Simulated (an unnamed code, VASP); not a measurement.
# One calculation of KGe3Pb, two programs

```
K Ge Pb
1.0
     6.70819    0.00000    0.00000
    -3.35409    5.80946    0.00000
     0.00000    0.00000    7.74171
K Ge Pb
2 6 2
Direct
  0.33333 0.66667 0.75000
  0.66667 0.33333 0.25000
  0.20805 0.41610 0.25000
  0.79195 0.20805 0.75000
  0.79195 0.58390 0.75000
  0.20805 0.79195 0.25000
  0.58390 0.79195 0.25000
  0.41610 0.20805 0.75000
  0.00000 0.00000 0.50000
  0.00000 0.00000 0.00000
```

Alike in both runs: functional PBE; k mesh 3 × 3 × 4; occupations gaussian, width 0.1 eV; no spin polarisation.

The unnamed code relaxed the structure, and its values are those at the end. VASP's run is a single point on that final structure, the one shown.

|  | VASP | unnamed code |
| --- | --- | --- |
| version | VASP 6.6.1 | unnamed code |
| potentials or method | VASP PAW PBE potentials, release 64 (K_sv, Ge_d, Pb_d) | scalar-relativistic, plane waves, PAW |
| plane-wave cutoff (eV) | 520 | 420 |
| valence electrons in the cell | 130 | 130 |

```csv
,VASP,unnamed code,unnamed code less VASP
gap on the k mesh at the Fermi level (eV),none,none,-
pressure (GPa),0.0,0.0,+0.02
rms of the force components (eV/Å),0.012,0.010,-0.0022
```

A gap of «none» marks a metal or a gap that the smearing closes.

The k mesh is coarse, so the values compare programs but aren't converged. Neither program's run includes spin-orbit coupling.

Time and hardware:

- unnamed code: 194 s of wall time on 1 thread of an Arm Neoverse V1, started by `dft run input.yaml --threads 1 --pin off --max-ram 2560MiB --backend cpu --events-out ev --progress --plain --runs-dir out`.

Each run was timed once on a shared host, so it is rough. The unnamed code's time covers its whole relaxation, of 13 steps. The unnamed code was a development build.
